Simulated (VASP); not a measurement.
# TiGa3Se2 (P4/mmm) in VASP: single point with PBE

Aim: the single point of TiGa3Se2 with PBE.

Program: VASP 6.6.1. These are calculated values, not measurements. Logs are shortened: lines on timing, memory, paths and dates and some standing lists are left out, and cuts for length are marked.

## 1. The cell of the first run

Symmetry: P4/mmm, No. 123, tetragonal system. Conventional cell: a = 3.852 Å, b = 3.852 Å, c = 9.923 Å, α = 90.00°, β = 90.00°, γ = 90.00°. Ti (site symmetry 4/mmm) has 2 Se at 2.35 Å and 4 Ga at 2.72 Å within 3.1 Å. Ga (site symmetry 4/mmm) has 4 Ga at 2.72 Å within 3.6 Å. Ga (site symmetry 4/mmm) has 4 Ti at 2.72 Å and 8 Se at 3.59 Å within 3.6 Å. Within 3.5 Å of Ga (site symmetry 4/mmm) lie 2 Se at 2.62 Å and 4 Ga at 2.72 Å. Within 3.1 Å of Se (site symmetry 4mm) lie 1 Ti at 2.35 Å and 1 Ga at 2.62 Å.

The cell was generated, and may not be a known phase.

## 2. Single point, PBE, collinear spin

File INCAR:

```
  PREC = Accurate
  ENCUT = 500
  EDIFF = 1E-6
  ISMEAR = 0
  SIGMA = 0.2
  LREAL = F
  LASPH = T
  NELM = 200
  ALGO = Normal
  ISIF = 2
  LWAVE = F
  LCHARG = T
  ISPIN = 2
  MAGMOM = 1 0 0 0 0 0
  LORBIT = 11
  LMAXMIX = 4
  GGA = PE
  LELF = T
  LVHAR = T
  NBANDS = 44
  GGA_COMPAT = F
```

File KPOINTS:

```
Automatic mesh
0
Gamma
  4 4 2
```

File POSCAR:

```
TiGa3Se2
1.0
    3.8521239857      0.0000000000      0.0000000000
    0.0000000000      3.8521239857      0.0000000000
    0.0000000000      0.0000000000      9.9228432696
Ti Ga Se
1 3 2
Direct
    0.0000000000      0.0000000000      0.0000000000
    0.5000000000      0.5000000000      0.5000000000
    0.5000000000      0.5000000000      0.0000000000
    0.0000000000      0.0000000000      0.5000000000
    0.0000000000      0.0000000000      0.7636538057
    0.0000000000      0.0000000000      0.2363461943
```

Potentials or basis: VASP PAW PBE potentials, release 64 (Ti_sv, Ga_d, Se).

The run is started by

```console
$ cat potpaw_PBE.64/Ti_sv/POTCAR potpaw_PBE.64/Ga_d/POTCAR potpaw_PBE.64/Se/POTCAR > POTCAR
$ mpirun -np 1 vasp_std > vasp.out
```

OUTCAR:

```text
PREC = Accurate
   ENCUT = 500
   EDIFF = 1E-6
   ISMEAR = 0
   LREAL = F
   LASPH = T
   NELM = 200
   ISIF = 2
   ISPIN = 2
   LORBIT = 11
   GGA = PE

 ion  position               nearest neighbor table
   1  0.000  0.000  0.000-   5 2.35   6 2.35   3 2.72   3 2.72   3 2.72   3 2.72
   2  0.500  0.500  0.500-   4 2.72   4 2.72   4 2.72   4 2.72
   3  0.500  0.500  0.000-   1 2.72   1 2.72   1 2.72   1 2.72
   4  0.000  0.000  0.500-   5 2.62   6 2.62   2 2.72   2 2.72   2 2.72   2 2.72
   5  0.000  0.000  0.764-   1 2.35   4 2.62
   6  0.000  0.000  0.236-   1 2.35   4 2.62

  LATTYP: Found a simple tetragonal cell.
 ALAT       =     3.8521239857
 C/A-ratio  =     2.5759407814

  Lattice vectors:

 A1 = (   3.8521239857,   0.0000000000,   0.0000000000)
 A2 = (   0.0000000000,   3.8521239857,   0.0000000000)
 A3 = (   0.0000000000,   0.0000000000,   9.9228432696)

Analysis of symmetry for initial positions (statically):
=====================================================================
 Subroutine PRICEL returns:
 Original cell was already a primitive cell.

 Routine SETGRP: Setting up the symmetry group for a
 simple tetragonal supercell.

 Subroutine GETGRP returns: Found 16 space group operations
 (whereof 16 operations were pure point group operations)
 out of a pool of 16 trial point group operations.

The static configuration has the point symmetry D_4h.

Analysis of symmetry for dynamics (positions and initial velocities):
=====================================================================
 Subroutine PRICEL returns:
 Original cell was already a primitive cell.

 Routine SETGRP: Setting up the symmetry group for a
 simple tetragonal supercell.

 Subroutine GETGRP returns: Found 16 space group operations
 (whereof 16 operations were pure point group operations)
 out of a pool of 16 trial point group operations.

The dynamic configuration has the point symmetry D_4h.

Analysis of structural, dynamic, and magnetic symmetry:
=====================================================================
 Subroutine PRICEL returns:
 Original cell was already a primitive cell.

 Routine SETGRP: Setting up the symmetry group for a
 simple tetragonal supercell.

 Subroutine GETGRP returns: Found 16 space group operations
 (whereof 16 operations were pure point group operations)
 out of a pool of 16 trial point group operations.

The overall configuration has the point symmetry D_4h.

 Subroutine INISYM returns: Found 16 space group operations
 (whereof 16 operations are pure point group operations),
 and found     1 'primitive' translations

----------------------------------------------------------------------------------------

                                     Primitive cell

  volume of cell :     147.2437

  direct lattice vectors                    reciprocal lattice vectors
     3.852123986  0.000000000  0.000000000     0.259597044  0.000000000  0.000000000
     0.000000000  3.852123986  0.000000000     0.000000000  0.259597044  0.000000000
     0.000000000  0.000000000  9.922843270     0.000000000  0.000000000  0.100777567

  length of vectors
     3.852123986  3.852123986  9.922843270     0.259597044  0.259597044  0.100777567

  position of ions in fractional coordinates (direct lattice)
     0.000000000  0.000000000  0.000000000
     0.500000000  0.500000000  0.500000000
     0.500000000  0.500000000  0.000000000
     0.000000000  0.000000000  0.500000000
     0.000000000  0.000000000  0.763653806
     0.000000000  0.000000000  0.236346194

  ion indices of the primitive-cell ions
   primitive index   ion index
                 1           1
                 2           2
                 3           3
                 4           4
                 5           5
                 6           6

----------------------------------------------------------------------------------------

 KPOINTS: Automatic mesh

[... 28 lines left out ...]
  0.500000  0.250000  0.000000      4.000000
  0.500000  0.500000  0.000000      1.000000
  0.000000  0.000000  0.500000      1.000000
  0.250000  0.000000  0.500000      4.000000
  0.500000  0.000000  0.500000      2.000000
  0.250000  0.250000  0.500000      4.000000
  0.500000  0.250000  0.500000      4.000000
  0.500000  0.500000  0.500000      1.000000
   k-points           NKPTS =     12   k-points in BZ     NKDIM =     12   number of bands    NBANDS=     44
   number of dos      NEDOS =    301   number of ions     NIONS =      6
   total plane-waves  NPLWV =  56448
   dimension x,y,z NGX =    28 NGY =   28 NGZ =   72
   dimension x,y,z NGXF=    56 NGYF=   56 NGZF=  144
   ions per type =               1   3   2
   NGX,Y,Z   is equivalent  to a cutoff of  12.08, 12.08, 12.06 a.u.
   NGXF,Y,Z  is equivalent  to a cutoff of  24.17, 24.17, 24.13 a.u.
 SYSTEM =  unknown system
   PREC   = accura    normal or accurate (medium, high low for compatibility)
   ISTART =      0    job   : 0-new  1-cont  2-samecut
   ICHARG =      2    charge: 1-file 2-atom 10-const
   ISPIN  =      2    spin polarized calculation?
   LNONCOLLINEAR =      F non collinear calculations
   LSORBIT =      F    spin-orbit coupling
   LASPH  =      T    aspherical Exc in radial PAW
   ENCUT  =  500.0 eV  36.75 Ry    6.06 a.u.   7.02  7.02 18.09*2*pi/ulx,y,z
   NELM   =    200;   NELMIN=  2; NELMDL= -5     # of ELM steps
   EDIFF  = 0.1E-05   stopping-criterion for ELM
   LREAL  =      F    real-space projection
   EDIFFG = 0.1E-04   stopping-criterion for IOM
   NSW    =      0    number of steps for IOM
   IBRION =     -1    ionic relax: 0-MD 1-quasi-New 2-CG
   NFREE  =      0    steps in history (QN), initial steepest desc. (CG)
   ISIF   =      2    stress and relaxation
   ISYM   =      2    0-nonsym 1-usesym 2-fastsym
   POTIM  = 0.5000    time-step for ionic-motion
   TEBEG  =    0.0;   TEEND  =   0.0 temperature during run
   PSTRESS=    0.0 pullay stress
   NELECT =      63.0000    total number of electrons
   NUPDOWN=      -1.0000    fix difference up-down
   EMIN   =  10.00;   EMAX   =-10.00  energy-range for DOS
   EFERMI =   0.00;   METHOD = LEGACY
   ISMEAR =     0;   SIGMA  =   0.20  broadening in eV -4-tet -1-fermi 0-gaus
   EFERMI_NEDOS =   21; number of points for ismear=-14 and -15
   IALGO  =     38    algorithm
   IMIX   =      4    mixing-type and parameters
     AMIX     =   0.40;   BMIX     =  1.00
     AMIX_MAG =   1.60;   BMIX_MAG =  1.00
  volume/ion in A,a.u.               =      24.54       165.61
  Fermi-wavevector in a.u.,A,eV,Ry     =   1.233605  2.331175 20.705093  1.521781
  Thomas-Fermi vector in A             =   2.368329
   LORBIT       =     11    0 simple, 1 ext, 2 COOP (PROOUT), +10 PAW based schemes
   GGA     = PE    functional components
   LHFCALC =     F    Hartree Fock is set to
   AEXX    =    0.0000 exact exchange contribution
   IVDW    =     0    specifies the selected vdW correction
   LEPSILON=     F    determine dielectric tensor
   LRPA    =     F    only Hartree local field effects (RPA)
 spin polarized calculation
 Gauss-broadening in eV      SIGMA  =   0.20
  energy-cutoff  :      500.00
  volume of cell :      147.24
 maximum number of plane-waves:      3772
   NGX = 15   NGY = 15   NGZ = 37

 number of electron      63.0000027 magnetization       0.0002329

 Free energy of the ion-electron system (eV)
  ---------------------------------------------------
  ext. energy  EPLUGINS =         0.00000000
  ---------------------------------------------------
  free energy    TOTEN  =       -23.97951798 eV

  energy without entropy =      -23.91087708  energy(sigma->0) =      -23.94519753

 E-fermi :   3.2042     XC(G=0):  -9.4555

 val. band max:        3.2041138341   @ k =   0.2500   0.0000   0.0000
 cond. band min:       3.2042105824   @ k =   0.2500   0.0000   0.0000
 fundamental gap:      0.0000967483
 Fermi energy:         3.2041965873

 spin component 1

 k-point     1 :       0.0000    0.0000    0.0000
  band No.  band energies     occupation
      1     -53.6647      1.00000
      2     -29.9688      1.00000
      3     -29.9319      1.00000
      4     -29.9319      1.00000
      5     -11.8358      1.00000
      6     -11.7725      1.00000
[... 541 lines left out ...]
     42       8.1460      0.00000
     43      10.1935      0.00000
 Fermi energy:         3.2041965873

 spin component 2

 k-point     1 :       0.0000    0.0000    0.0000
  band No.  band energies     occupation
      1     -53.6646      1.00000
      2     -29.9687      1.00000
      3     -29.9317      1.00000
      4     -29.9317      1.00000
      5     -11.8358      1.00000
      6     -11.7725      1.00000
[... 541 lines left out ...]
     42       8.1460      0.00000
     43      10.1935      0.00000
 [bands above 43 left out]

------------------------ aborting loop because EDIFF is reached ----------------------------------------

  FORCE on cell =-STRESS in cart. coord.  units (eV):
  Direction    XX          YY          ZZ          XY          YZ          ZX
  --------------------------------------------------------------------------------------
  -------------------------------------------------------------------------------------
  Total        0.0386798      0.0386798      0.4369704      0.0000000     -0.0000000      0.0000000
  in kB        0.4208803      0.4208803      4.7547309      0.0000000     -0.0000000      0.0000000
  external PRESSURE =       1.8654971 kB  Pullay stress =       0.0000000 kB

 VOLUME and BASIS-vectors are now :
 -----------------------------------------------------------------------------
  energy-cutoff  :      500.00
  volume of cell :      147.24
      direct lattice vectors                 reciprocal lattice vectors
     3.852123986  0.000000000  0.000000000     0.259597044  0.000000000  0.000000000
     0.000000000  3.852123986  0.000000000     0.000000000  0.259597044  0.000000000
     0.000000000  0.000000000  9.922843270     0.000000000  0.000000000  0.100777567

 POSITION                                       TOTAL-FORCE (eV/Angst)
 -----------------------------------------------------------------------------------
      0.00000      0.00000      0.00000        -0.000000     -0.000000      0.000000
      1.92606      1.92606      4.96142        -0.000000     -0.000000      0.000000
      1.92606      1.92606      0.00000        -0.000000     -0.000000      0.000000
      0.00000      0.00000      4.96142        -0.000000     -0.000000      0.000000
      0.00000      0.00000      7.57762        -0.000000     -0.000000     -0.046963
      0.00000      0.00000      2.34523         0.000000      0.000000      0.046963
 -----------------------------------------------------------------------------------
    total drift:                                0.000000      0.000000      0.000000

  FREE ENERGIE OF THE ION-ELECTRON SYSTEM (eV)
  ---------------------------------------------------
  free  energy   TOTEN  =       -23.9795179775 eV

  energy  without entropy=      -23.9108770778  energy(sigma->0) =      -23.94519753

 total charge

# of ion       s       p       d       tot
------------------------------------------
    1        2.197   6.134   1.942  10.273
    2        1.078   0.459   9.935  11.471
    3        1.056   0.559   9.930  11.545
    4        0.976   0.577   9.980  11.533
    5        1.475   2.327   0.022   3.823
    6        1.475   2.327   0.022   3.823
--------------------------------------------------
tot          8.256  12.382  31.830  52.468

 magnetization (x)

# of ion       s       p       d       tot
------------------------------------------
    1        0.000   0.000   0.000   0.000
    2       -0.000  -0.000  -0.000  -0.000
    3       -0.000   0.000   0.000   0.000
    4        0.000  -0.000  -0.000  -0.000
    5       -0.000  -0.000   0.000  -0.000
    6       -0.000  -0.000   0.000  -0.000
--------------------------------------------------
tot          0.000  -0.000   0.000   0.000
```

Run time: 3.8 min. Hardware: 1 thread of Oxide Virtual Turin-like, shared host; peak memory 0.3 GiB.

Results:

* Free energy: -23.9795 eV
* Pressure: 0.2 GPa
* Largest force: 0.047 eV/Å
* Net moment: 0.00 μB per cell
* Valence electrons inside the program's atomic spheres: Ti 10.27; Ga 11.47, 11.54, 11.53; Se 3.82

Forces on the atoms (eV/Å):
```
Ti   0.000  0.000  0.000
Ga   0.000  0.000  0.000
Ga   0.000  0.000  0.000
Ga   0.000  0.000  0.000
Se   0.000  0.000 -0.047
Se   0.000  0.000  0.047
```

Caveat: the k points lie up to 0.41 Å⁻¹ apart.
